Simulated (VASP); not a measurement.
Input of a VASP 6.6.1 run:

Contents of POSCAR:

```
Mo
1.0
   -1.5839652966      1.5839652966      1.5839652966
    1.5839652966     -1.5839652966      1.5839652966
    1.5839652966      1.5839652966     -1.5839652966
Mo
1
Direct
    0.0000000000      0.0000000000      0.0000000000
```

File INCAR.step1:

```
PREC = Accurate
ENCUT = 520
EDIFF = 1E-5
ISMEAR = -1
SIGMA = 0.05
LREAL = False
LASPH = True
NELM = 60
ALGO = Normal
ISIF = 2
LWAVE = True
NBANDS = 13
GGA = PE
```

INCAR.step2

```
PREC = Accurate
ENCUT = 520
EDIFF = 1E-7
ISMEAR = -1
SIGMA = 0.05
LREAL = False
LASPH = True
NELM = 60
ALGO = Normal
ISIF = 2
LWAVE = False
LCHARG = True
GGA = B3
LHFCALC = True
AEXX = 0.2
AGGAX = 0.72
AGGAC = 0.81
ALDAC = 0.19
PRECFOCK = Normal
LELF = True
LVHAR = True
NBANDS = 13
ISTART = 1
```

Contents of KPOINTS:

```
Automatic mesh
0
Gamma
  6 6 6
```

Potentials or basis: VASP PAW PBE potentials, release 64 (Mo_sv).

The run is started by

```sh
$ cat potpaw_PBE.64/Mo_sv/POTCAR > POTCAR
$ cp INCAR.step1 INCAR
$ mpirun -np 1 vasp_std > vasp.out
$ cp INCAR.step2 INCAR
$ mpirun -np 1 vasp_std > vasp.out
```

(1) Estimate the band gap on the k mesh.

(2) Predict the pressure.

## Answers

(1) zero (bands 7 and 8 overlap by 6.65 eV).

(2) 1.0 GPa.

Caveat: the k points lie up to 0.47 Å⁻¹ apart, too coarse for converged energies and pressures of a metal; the PAW data sets were made with another functional, which shifts forces and pressure a little.

The B3LYP single point behind this took 7.5 min (wall time) on one MPI rank of AMD EPYC 9R45 (Zen 5). The host was shared with other jobs.
